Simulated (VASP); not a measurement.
# Mn (Fm-3m) in VASP: a series of runs

Mn is run at these levels: PBE; tasks: single point.

Program: VASP 6.6.1. These are calculated values, not measurements. Logs are shortened: lines on timing, memory, paths and dates and some standing lists are left out, and cuts for length are marked.

## Step 1: The cell of the first run

It takes space group Fm-3m (No. 225, cubic). Conventional cell: a = 3.527 Å, b = 3.527 Å, c = 3.527 Å, α = 90.00°, β = 90.00°, γ = 90.00°. Within 3.3 Å of Mn (site symmetry m-3m) lie 12 Mn at 2.49 Å.

This isn't the form of Mn at room conditions, which is a 58-atom cubic cell.

## Step 2: Single point, PBE

Input file INCAR:

```
SYSTEM = Mn
PREC = Accurate ; ENCUT = 520
EDIFF = 1E-7 ; ISMEAR = -1
SIGMA = 0.06122561905347299 ; LREAL = .False.
LASPH = .True. ; NELM = 100
ALGO = Normal ; ISIF = 2
LWAVE = .False. ; LCHARG = .False.
GGA = PE ; NBANDS = 12
```

Input file KPOINTS:

```
regular mesh
0
Gamma
  27 27 27
  0 0 0
```

Input file POSCAR:

```
Mn
1.0
    0.0000000000      1.7634886360      1.7634886360
    1.7634886360      0.0000000000      1.7634886360
    1.7634886360      1.7634886360      0.0000000000
Mn
1
Direct
    0.0000000000      0.0000000000      0.0000000000
```

Potentials or basis: VASP PAW PBE potentials, release 64 (Mn_pv).

Run with:

```console
cat potpaw_PBE.64/Mn_pv/POTCAR > POTCAR
mpirun -np 1 vasp_std > vasp.out
```

OUTCAR:

```text
SYSTEM = Mn
   PREC = Accurate
   ENCUT = 520
   EDIFF = 1E-7
   ISMEAR = -1
   LREAL = .False.
   LASPH = .True.
   NELM = 100
   ISIF = 2
   GGA = PE

 ion  position               nearest neighbor table
   1  0.000  0.000  0.000-

  LATTYP: Found a face centered cubic cell.
 ALAT       =     3.5269772720

  Lattice vectors:

 A1 = (   0.0000000000,   1.7634886360,   1.7634886360)
 A2 = (   1.7634886360,   0.0000000000,   1.7634886360)
 A3 = (   1.7634886360,   1.7634886360,   0.0000000000)

Analysis of symmetry for initial positions (statically):
=====================================================================
 Subroutine PRICEL returns:
 Original cell was already a primitive cell.

 Routine SETGRP: Setting up the symmetry group for a
 face centered cubic supercell.

 Subroutine GETGRP returns: Found 48 space group operations
 (whereof 48 operations were pure point group operations)
 out of a pool of 48 trial point group operations.

The static configuration has the point symmetry O_h .

Analysis of symmetry for dynamics (positions and initial velocities):
=====================================================================
 Subroutine PRICEL returns:
 Original cell was already a primitive cell.

 Routine SETGRP: Setting up the symmetry group for a
 face centered cubic supercell.

 Subroutine GETGRP returns: Found 48 space group operations
 (whereof 48 operations were pure point group operations)
 out of a pool of 48 trial point group operations.

The dynamic configuration has the point symmetry O_h .

 Subroutine INISYM returns: Found 48 space group operations
 (whereof 48 operations are pure point group operations),
 and found     1 'primitive' translations

----------------------------------------------------------------------------------------

                                     Primitive cell

  volume of cell :      10.9685

  direct lattice vectors                    reciprocal lattice vectors
     0.000000000  1.763488636  1.763488636    -0.283528904  0.283528904  0.283528904
     1.763488636  0.000000000  1.763488636     0.283528904 -0.283528904  0.283528904
     1.763488636  1.763488636  0.000000000     0.283528904  0.283528904 -0.283528904

  length of vectors
     2.493949546  2.493949546  2.493949546     0.491086467  0.491086467  0.491086467

  position of ions in fractional coordinates (direct lattice)
     0.000000000  0.000000000  0.000000000

  ion indices of the primitive-cell ions
   primitive index   ion index
                 1           1

----------------------------------------------------------------------------------------

 KPOINTS: regular mesh

Automatic generation of k-mesh.
 Grid dimensions read from file:
 generate k-points for:   27   27   27

 Generating k-lattice:

  Cartesian coordinates                     Fractional coordinates (reciprocal lattice)
    -0.010501071  0.010501071  0.010501071     0.037037037  0.000000000  0.000000000
     0.010501071 -0.010501071  0.010501071     0.000000000  0.037037037  0.000000000
     0.010501071  0.010501071 -0.010501071     0.000000000  0.000000000  0.037037037

  Length of vectors
     0.018188388  0.018188388  0.018188388

  Shift w.r.t. Gamma in fractional coordinates (k-lattice)
     0.000000000  0.000000000  0.000000000

 Subroutine IBZKPT returns following result:
 ===========================================

 Found    560 irreducible k-points:

 Following reciprocal coordinates:
            Coordinates               Weight
  0.000000  0.000000  0.000000      1.000000
  0.037037  0.000000  0.000000      8.000000
  0.074074  0.000000  0.000000      8.000000
  0.111111  0.000000  0.000000      8.000000
  0.148148  0.000000  0.000000      8.000000
  0.185185  0.000000  0.000000      8.000000
[... 16 lines left out ...]
  0.333333  0.037037  0.000000     24.000000
  0.370370  0.037037  0.000000     24.000000
 [... further k-points ...]
   k-points           NKPTS =    560   k-points in BZ     NKDIM =    560   number of bands    NBANDS=     12
   number of dos      NEDOS =    301   number of ions     NIONS =      1
   total plane-waves  NPLWV =   8000
   dimension x,y,z NGX =    20 NGY =   20 NGZ =   20
   dimension x,y,z NGXF=    40 NGYF=   40 NGZF=   40
   ions per type =               1
   NGX,Y,Z   is equivalent  to a cutoff of  13.33, 13.33, 13.33 a.u.
   NGXF,Y,Z  is equivalent  to a cutoff of  26.66, 26.66, 26.66 a.u.
 SYSTEM =  Mn
   PREC   = accura    normal or accurate (medium, high low for compatibility)
   ISTART =      0    job   : 0-new  1-cont  2-samecut
   ICHARG =      2    charge: 1-file 2-atom 10-const
   ISPIN  =      1    spin polarized calculation?
   LNONCOLLINEAR =      F non collinear calculations
   LSORBIT =      F    spin-orbit coupling
   LASPH  =      T    aspherical Exc in radial PAW
   ENCUT  =  520.0 eV  38.22 Ry    6.18 a.u.   4.64  4.64  4.64*2*pi/ulx,y,z
   NELM   =    100;   NELMIN=  2; NELMDL= -5     # of ELM steps
   EDIFF  = 0.1E-06   stopping-criterion for ELM
   LREAL  =      F    real-space projection
   EDIFFG = 0.1E-05   stopping-criterion for IOM
   NSW    =      0    number of steps for IOM
   IBRION =     -1    ionic relax: 0-MD 1-quasi-New 2-CG
   NFREE  =      0    steps in history (QN), initial steepest desc. (CG)
   ISIF   =      2    stress and relaxation
   ISYM   =      2    0-nonsym 1-usesym 2-fastsym
   POTIM  = 0.5000    time-step for ionic-motion
   TEBEG  =    0.0;   TEEND  =   0.0 temperature during run
   PSTRESS=    0.0 pullay stress
   NELECT =      13.0000    total number of electrons
   NUPDOWN=      -1.0000    fix difference up-down
   EMIN   =  10.00;   EMAX   =-10.00  energy-range for DOS
   EFERMI =   0.00;   METHOD = LEGACY
   ISMEAR =    -1;   SIGMA  =   0.06  broadening in eV -4-tet -1-fermi 0-gaus
   EFERMI_NEDOS =   21; number of points for ismear=-14 and -15
   IALGO  =     38    algorithm
   IMIX   =      4    mixing-type and parameters
     AMIX     =   0.40;   BMIX     =  1.00
     AMIX_MAG =   1.60;   BMIX_MAG =  1.00
  volume/ion in A,a.u.               =      10.97        74.02
  Fermi-wavevector in a.u.,A,eV,Ry     =   1.732500  3.273951 40.838660  3.001557
  Thomas-Fermi vector in A             =   2.806665
   LORBIT       =      0    0 simple, 1 ext, 2 COOP (PROOUT), +10 PAW based schemes
   GGA     = PE    functional components
   LHFCALC =     F    Hartree Fock is set to
   AEXX    =    0.0000 exact exchange contribution
   IVDW    =     0    specifies the selected vdW correction
   LEPSILON=     F    determine dielectric tensor
   LRPA    =     F    only Hartree local field effects (RPA)
 non-spin polarized calculation
  energy-cutoff  :      520.00
  volume of cell :       10.97
 maximum number of plane-waves:       307
   NGX =  9   NGY =  9   NGZ =  9

 number of electron      12.9999987 magnetization

 Free energy of the ion-electron system (eV)
  ---------------------------------------------------
  ext. energy  EPLUGINS =         0.00000000
  ---------------------------------------------------
  free energy    TOTEN  =        -8.92095990 eV

  energy without entropy =       -8.90186610  energy(sigma->0) =       -8.91141300

 E-fermi :  10.2090     XC(G=0): -13.8987

 val. band max:       10.2077456603   @ k =   0.3704   0.2222   0.0370
 cond. band min:      10.2090324632   @ k =   0.2593   0.1852   0.0741
 fundamental gap:      0.0012868029
 Fermi energy:        10.2090266032

 k-point     1 :       0.0000    0.0000    0.0000
  band No.  band energies     occupation
      1     -37.4611      2.00000
      2     -37.4611      2.00000
      3     -37.4611      2.00000
      4       1.9944      2.00000
      5       9.0954      2.00000
      6       9.0954      2.00000
      7       9.0954      2.00000
      8      10.7322      0.00039
      9      10.7322      0.00039
     10      31.4663      0.00000
     11      37.1414      0.00000
     12      37.1414      0.00000

 k-point     2 :       0.0370    0.0000    0.0000
  band No.  band energies     occupation
      1     -37.4709      2.00000
      2     -37.4624      2.00000
      3     -37.4624      2.00000
      4       2.0518      2.00000
      5       9.0709      2.00000
      6       9.1136      2.00000
      7       9.1136      2.00000
      8      10.7225      0.00046
      9      10.7225      0.00046
     10      31.4678      0.00000
     11      36.5013      0.00000
     12      37.1421      0.00000

 k-point     3 :       0.0741    0.0000    0.0000
  band No.  band energies     occupation
      1     -37.4999      2.00000
      2     -37.4661      2.00000
      3     -37.4661      2.00000
      4       2.2223      2.00000
      5       9.0007      2.00000
      6       9.1650      2.00000
      7       9.1650      2.00000
      8      10.6967      0.00069
      9      10.6967      0.00069
     10      31.4291      0.00000
     11      35.1930      0.00000
     12      37.1430      0.00000

 k-point     4 :       0.1111    0.0000    0.0000
  band No.  band energies     occupation
      1     -37.5463      2.00000
      2     -37.4721      2.00000
      3     -37.4721      2.00000
      4       2.5004      2.00000
      5       8.8944      2.00000
      6       9.2396      2.00000
      7       9.2396      2.00000
      8      10.6656      0.00115
      9      10.6656      0.00115
     10      31.1772      0.00000
     11      33.8999      0.00000
     12      37.1417      0.00000

 k-point     5 :       0.1481    0.0000    0.0000
  band No.  band energies     occupation
      1     -37.6074      2.00000
      2     -37.4800      2.00000
      3     -37.4800      2.00000
      4       2.8761      2.00000
      5       8.7676      2.00000
      6       9.3193      2.00000
      7       9.3193      2.00000
      8      10.6480      0.00154
      9      10.6480      0.00154
     10      30.3841      0.00000
     11      33.0650      0.00000
     12      37.1339      0.00000
[... 228 lines left out ...]
      1     -37.8148      2.00000
      2     -37.5162      2.00000
      3     -37.5052      2.00000
      4       4.2466      2.00000
      5       8.4784      2.00000
      6       9.3712      2.00000
      7       9.4065      2.00000
      8      10.7283      0.00041
      9      10.9849      0.00001
     10      26.5464      0.00000
     11      32.0519      0.00000
     12      35.8633      0.00000

 k-point    22 :       0.2963    0.0370    0.0000
  band No.  band energies     occupation
      1     -37.8954      2.00000
      2     -37.5268      2.00000
      3     -37.5163      2.00000
      4       4.7598      2.00000
      5       8.5174      2.00000
      6       9.2984      2.00000
      7       9.3534      2.00000
      8      10.9315      0.00002
      9      11.1588      0.00000
     10      25.0057      0.00000
     11      31.6899      0.00000
     12      35.7125      0.00000

 k-point    23 :       0.3333    0.0370    0.0000
  band No.  band energies     occupation
      1     -37.9716      2.00000
      2     -37.5364      2.00000
      3     -37.5273      2.00000
      4       5.1943      2.00000
      5       8.7011      2.00000
      6       9.2091      2.00000
      7       9.2784      2.00000
      8      11.1708      0.00000
      9      11.3515      0.00000
     10      23.5192      0.00000
     11      31.3101      0.00000
     12      35.5722      0.00000

 k-point    24 :       0.3704    0.0370    0.0000
  band No.  band energies     occupation
      1     -38.0393      2.00000
      2     -37.5446      2.00000
      3     -37.5376      2.00000
      4       5.5015      2.00000
      5       9.0314      2.00000
      6       9.1415      2.00000
      7       9.1974      2.00000
      8      11.4228      0.00000
      9      11.5385      0.00000
     10      22.1270      0.00000
     11      30.9510      0.00000
     12      35.4574      0.00000

 [... further k-points ...]

------------------------ aborting loop because EDIFF is reached ----------------------------------------

  FORCE on cell =-STRESS in cart. coord.  units (eV):
  Direction    XX          YY          ZZ          XY          YZ          ZX
  --------------------------------------------------------------------------------------
  -------------------------------------------------------------------------------------
  Total       -0.3826843     -0.3826843     -0.3826843     -0.0000000     -0.0000000      0.0000000
  in kB      -55.8988895    -55.8988895    -55.8988895     -0.0000000     -0.0000000      0.0000000
  external PRESSURE =     -55.8988895 kB  Pullay stress =       0.0000000 kB

 VOLUME and BASIS-vectors are now :
 -----------------------------------------------------------------------------
  energy-cutoff  :      520.00
  volume of cell :       10.97
      direct lattice vectors                 reciprocal lattice vectors
     0.000000000  1.763488636  1.763488636    -0.283528904  0.283528904  0.283528904
     1.763488636  0.000000000  1.763488636     0.283528904 -0.283528904  0.283528904
     1.763488636  1.763488636  0.000000000     0.283528904  0.283528904 -0.283528904

 POSITION                                       TOTAL-FORCE (eV/Angst)
 -----------------------------------------------------------------------------------
      0.00000      0.00000      0.00000         0.000000      0.000000      0.000000
 -----------------------------------------------------------------------------------
    total drift:                                0.000000      0.000000      0.000000

  FREE ENERGIE OF THE ION-ELECTRON SYSTEM (eV)
  ---------------------------------------------------
  free  energy   TOTEN  =        -8.9209598971 eV

  energy  without entropy=       -8.9018660970  energy(sigma->0) =       -8.91141300
```

Run time: 32 s. Hardware: 1 thread of Intel Xeon 6975P-C (Granite Rapids), shared host; peak memory 0.18 GiB.

What came out:

- Free energy: -8.9210 eV
- Pressure: -5.6 GPa
- Band gap on the k mesh: zero (an odd number of electrons rules out a gap without spin polarisation)

Caveat: the cell stands under tension; the run has no spin polarisation. Spin polarisation is off, so any magnetic state and its effect on volume and gap are missing.

## Step 3: Single point, PBE

This run uses another cell than the first one, of 11.18 Å³/atom.

Input file INCAR:

```
ALGO     = Normal         # electronic algorithm
EDIFF    = 1E-7           # SCF threshold, eV
ENCUT    = 520            # plane-wave cutoff, eV
GGA      = PE             # functional
ISIF     = 2              # what is computed and relaxed
ISMEAR   = -1             # smearing method
LASPH    = T              # aspherical terms in the spheres
LCHARG   = F              # write CHGCAR
LREAL    = F              # projectors in reciprocal space
LWAVE    = F              # write WAVECAR
NBANDS   = 12             # bands
NELM     = 80             # most SCF steps
PREC     = Accurate       # precision mode
SIGMA    = 0.06122561905347299 # smearing width, eV
```

Input file KPOINTS:

```
k-points
0
Gamma
  27 27 27
```

Input file POSCAR:

```
Mn
1.0
    0.0000000000      1.7749401818      1.7749401818
    1.7749401818      0.0000000000      1.7749401818
    1.7749401818      1.7749401818      0.0000000000
Mn
1
Direct
    0.0000000000      0.0000000000      0.0000000000
```

Potentials or basis: VASP PAW PBE potentials, release 64 (Mn_pv).

Run with:

```console
cat potpaw_PBE.64/Mn_pv/POTCAR > POTCAR
mpirun -np 1 vasp_std > vasp.out
```

Run time: 35 s. Hardware: 1 thread of Intel Xeon 6975P-C (Granite Rapids), shared host; peak memory 0.18 GiB.

It converged, with:

```
Free energy            : -8.9103 eV
Pressure               : -10.3 GPa
Band gap on the k mesh : zero (an odd number of electrons rules out a gap without spin polarisation)
```

Levels at points of the mesh, in eV from the Fermi level:
```
           k point  band 3  band 4  band 5  band 6  band 7  band 8  band 9  band 10  band 11  band 12
(0.00, 0.00, 0.00)  -47.68   -8.13   -1.08   -1.08   -1.08    0.51    0.51    21.13    26.67    26.67
```

Caveat: the cell stands under tension; the run has no spin polarisation. Spin polarisation is off, so any magnetic state and its effect on volume and gap are missing.

## Step 4: Single point, PBE

This run uses another cell than the first one, of 11.18 Å³/atom.

Input file INCAR:

```
SYSTEM = Mn
PREC = Accurate
ENCUT = 520
EDIFF = 1E-6
ISMEAR = -1
SIGMA = 0.06122561905347299
LREAL = .FALSE.
LASPH = .TRUE.
NELM = 80
ALGO = Normal
ISIF = 2
LWAVE = .FALSE.
LCHARG = .FALSE.
GGA = PE
NBANDS = 12
```

Input file KPOINTS:

```
regular mesh
0
G
  27 27 27
  0 0 0
```

POSCAR is that of step 3.

Run with:

```console
cat potpaw_PBE.64/Mn_pv/POTCAR > POTCAR
mpirun -np 1 vasp_std > vasp.out
```

Run time: 32 s. Hardware: 1 thread of Intel Xeon 6975P-C (Granite Rapids), shared host; peak memory 0.18 GiB.

Results (log left out):

- Free energy: -8.9103 eV
- Pressure: -10.3 GPa
- Band gap on the k mesh: zero (an odd number of electrons rules out a gap without spin polarisation)

Levels at points of the mesh, in eV from the Fermi level:
| k point | band 3 | band 4 | band 5 | band 6 | band 7 | band 8 | band 9 | band 10 | band 11 | band 12 |
| --- | --- | --- | --- | --- | --- | --- | --- | --- | --- | --- |
| (0.00, 0.00, 0.00) | -47.68 | -8.13 | -1.08 | -1.08 | -1.08 | 0.51 | 0.51 | 21.13 | 26.67 | 26.67 |

Caveat: the cell stands under tension; the run has no spin polarisation.

## Step 5: Single point, PBE

This run uses another cell than the first one, of 11.40 Å³/atom.

Input file INCAR:

```
SYSTEM = Mn
PREC = Accurate
ENCUT = 520
EDIFF = 1E-6
ISMEAR = -1
SIGMA = 0.06122561905347299
LREAL = .False.
LASPH = .True.
NELM = 100
ALGO = Normal
ISIF = 2
LWAVE = .False.
LCHARG = .False.
GGA = PE
NBANDS = 12
```

Input file KPOINTS:

```
Automatic mesh
0
Gamma
  27 27 27
  0 0 0
```

Input file POSCAR:

```
Mn
1.0
    0.0000000000      1.7862458381      1.7862458381
    1.7862458381      0.0000000000      1.7862458381
    1.7862458381      1.7862458381      0.0000000000
Mn
1
Direct
    0.0000000000      0.0000000000      0.0000000000
```

Run with:

```console
cat potpaw_PBE.64/Mn_pv/POTCAR > POTCAR
mpirun -np 1 vasp_std > vasp.out
```

It took 31 s on 1 thread of Intel Xeon 6975P-C (Granite Rapids), shared host; peak memory 0.19 GiB.

It converged, with:

| Item | Value |
| --- | --- |
| Free energy | -8.8937 eV |
| Pressure | -14.6 GPa |
| Band gap on the k mesh | zero (an odd number of electrons rules out a gap without spin polarisation) |

Levels at points of the mesh, in eV from the Fermi level:
```tsv
k point	band 5	band 6	band 7	band 8	band 9	band 10
(0.00, 0.00, 0.00)	-1.05	-1.05	-1.05	0.49	0.49	20.99
```

Caveat: the cell stands under tension; the run has no spin polarisation. Spin polarisation is off, so any magnetic state and its effect on volume and gap are missing.

## Step 6: Summary

```tsv
cell	gap on the mesh (eV)	pressure (GPa)
a = 2.494 Å, angles 60.0°, 1 atom	none	-5.6
a = 2.510 Å, angles 60.0°, 1 atom	none	-10.3
a = 2.526 Å, angles 60.0°, 1 atom	none	-14.6
```

Alike in all rows: task single point; level PBE; potentials or basis VASP PAW PBE potentials, release 64 (Mn_pv); no spin polarisation; k mesh 27 × 27 × 27; cutoff (eV) 520; smearing fermi-dirac 0.0612256 eV.

Caveats: the cell stands under tension; the run has no spin polarisation.

Absolute energies hang on the potentials; compare differences alone.
